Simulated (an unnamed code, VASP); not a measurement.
**SiO2: VASP beside the unnamed code**

```xyz
3
Lattice="2.7196 0.0000 0.0000 -1.3598 2.3552 0.0000 0.0000 0.0000 32.0000" Properties=species:S:1:pos:R:3 pbc="T T T"
Si    0.0000    0.0000   16.0000
O     0.0000    1.5702   17.0904
O     0.0000    1.5702   14.9096
```

Change from the starting cell: biaxial strain +0.040, atoms relaxed.

Alike in both runs: functional PBE; dispersion D3(BJ); k mesh 12 × 12 × 1; occupations gaussian, width 0.02 eV; no spin polarisation.

The unnamed code relaxed the structure, and its values are those at the end. VASP's run is a single point on that final structure, the one shown.

|  | VASP | unnamed code |
| --- | --- | --- |
| version | VASP 6.6.1 | unnamed code |
| potentials or method | VASP PAW PBE potentials, release 64 (Si, O), cutoff 520 eV | scalar-relativistic, plane waves, PAW |
| valence electrons in the cell | 16 | 16 |

```csv
,VASP,unnamed code,unnamed code less VASP
gap on the k mesh at the Fermi level (eV),2.35,2.40,+0.045
least direct gap on the mesh (eV),3.26,3.29,+0.030
rms of the force components (eV/Å),0.019,0.000,-0.0194
```

The unnamed code's warnings: stress scf threshold loose, xc potential rough in thin density.

Time and hardware:

|  | VASP | unnamed code |
| --- | --- | --- |
| wall time | not given | 14 s |
| run on | 1 core | 1 thread |
| processor | Intel Xeon 8259CL | AMD EPYC 7R43 (Zen 3) |
| launch command | `mpirun -np 1 vasp_std > vasp.out` | `dft run input.yaml --threads 1 --pin off --max-ram 2560MiB --backend cpu --events-out ev --progress --plain --runs-dir out` |

Each run was timed once on a host shared with other jobs, which can slow it. The unnamed code's time covers its whole relaxation, of 3 steps. The unnamed code was a development build.
